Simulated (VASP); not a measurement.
Wanted: the native input for a VASP 6.6.1 run.

* Task: single point
* Functional: r2SCAN
* Potentials or basis: VASP PAW PBE potentials, release 64 (Pb_d, S)
* Cutoff: 550 eV
* k mesh: 8 × 8 × 8
* Occupations: gaussian, width 0.01 eV
* Spin: non-collinear spin, zero start, spin-orbit coupling
* Starting moments: [[0.0, 0.0, 0.0], [0.0, 0.0, 0.0]] μB
* Dipole correction: no
* Further INCAR settings: ALGO = Normal; EDIFF = 1e-06; NBANDS = 32

The system is PbS.

```xyz
2
Lattice="0.0000 2.9575 2.9575 2.9575 0.0000 2.9575 2.9575 2.9575 0.0000" Properties=species:S:1:pos:R:3 pbc="T T T"
Pb    0.0000    0.0000    0.0000
S     2.9575    2.9575    2.9575
```

These files were run (other wordings do the same):

POSCAR

```
PbS
1.0
    0.0000000000      2.9575152722      2.9575152722
    2.9575152722      0.0000000000      2.9575152722
    2.9575152722      2.9575152722      0.0000000000
Pb S
1 1
Direct
    0.0000000000      0.0000000000      0.0000000000
    0.5000000000      0.5000000000      0.5000000000
```

INCAR.step1

```
SYSTEM = PbS
  ALGO = Normal
  EDIFF = 1E-5
  ENCUT = 550
  GGA = PE
  GGA_COMPAT = .FALSE.
  ISMEAR = 0
  LASPH = .TRUE.
  LCHARG = .FALSE.
  LREAL = .FALSE.
  LSORBIT = .TRUE.
  LWAVE = .TRUE.
  MAGMOM = 0 0 0 0 0 0
  NBANDS = 32
  NELM = 200
  PREC = Accurate
  SIGMA = 0.01
```

INCAR.step2

```
SYSTEM = PbS
  ALGO = Normal
  EDIFF = 1E-6
  ENCUT = 550
  GGA_COMPAT = .FALSE.
  ISIF = 2
  ISMEAR = 0
  ISTART = 1
  LASPH = .TRUE.
  LCHARG = .FALSE.
  LMIXTAU = .TRUE.
  LORBIT = 11
  LORBMOM = .TRUE.
  LREAL = .FALSE.
  LSORBIT = .TRUE.
  LWAVE = .FALSE.
  MAGMOM = 0 0 0 0 0 0
  METAGGA = R2SCAN
  NBANDS = 32
  NELM = 200
  PREC = Accurate
  SIGMA = 0.01
```

KPOINTS

```
k-points
0
G
  8 8 8
  0 0 0
```

Potentials or basis: VASP PAW PBE potentials, release 64 (Pb_d, S).

Command:

```bash
$ cat potpaw_PBE.64/Pb_d/POTCAR potpaw_PBE.64/S/POTCAR > POTCAR
$ cp INCAR.step1 INCAR
$ mpirun -np 1 vasp_ncl > vasp.out
$ cp INCAR.step2 INCAR
$ mpirun -np 1 vasp_ncl > vasp.out
```

It gave:

| Item | Value |
| --- | --- |
| Pressure | 1.6 GPa |
| Net moment | 0.00 μB per cell |
| Valence electrons inside the program's atomic spheres | Pb 11.84; S 3.70 |

Caveat: the PAW data sets were made with another functional, which shifts forces and pressure a little.

Run time: 9.8 min on 1 thread of Oxide Virtual Turin-like Processor, with other jobs on the host, peak memory 0.37 GiB.
